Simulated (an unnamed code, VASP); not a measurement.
CsAs3: VASP beside the unnamed code

```xyz
8
Lattice="7.4199 0.0000 0.0000 -3.7100 6.4259 0.0000 0.0000 0.0000 5.5178" Properties=species:S:1:pos:R:3 pbc="T T T"
Cs    3.7100    2.1420    1.3794
Cs    0.0000    4.2839    4.1383
As    1.2594    0.7271    4.1383
As    6.1605    0.7271    4.1383
As    3.7100    4.9716    4.1383
As    2.4505    5.6987    1.3794
As   -2.4505    5.6987    1.3794
As    0.0000    1.4543    1.3794
```

Change from the starting cell: species swapped into the SbPd3 type (P6_3/mmc, No. 194).

Alike in both runs: functional PBE; k mesh 6 × 6 × 8; occupations gaussian, width 0.1 eV; no spin polarisation.

The unnamed code relaxed the structure, and its values are those at the end. VASP's run is a single point on that final structure, the one shown.

```csv
,VASP,unnamed code
version,VASP 6.6.1,unnamed code
potentials or method,"VASP PAW PBE potentials, release 64 (Cs_sv, As)","scalar-relativistic, plane waves, PAW"
plane-wave cutoff (eV),520,420
valence electrons in the cell,48,108
```

```csv
,VASP,unnamed code,unnamed code less VASP
gap on the k mesh at the Fermi level (eV),none,none,-
pressure (GPa),0.2,0.0,-0.15
rms of the force components (eV/Å),0.025,0.001,-0.0243
```

A gap of «none» marks a metal or a gap that the smearing closes. With one functional, cell and mesh, what is left measures potentials, basis and numerics. VASP's potentials hold 48 valence electrons a cell and the unnamed code's 108, so a difference there can come from the potentials and not from the codes.

Spin-orbit coupling is off throughout.

How long it took:

- unnamed code: 11 min of wall time on 1 thread of an Arm Neoverse N1, started by `dft run input.yaml --threads 1 --pin off --max-ram 2560MiB --backend cpu --events-out ev --progress --plain --runs-dir out`.

Each time is that of a single run on a host shared with other jobs, which can slow it. The unnamed code's time covers its whole relaxation, of 8 steps. The unnamed code was a development build.
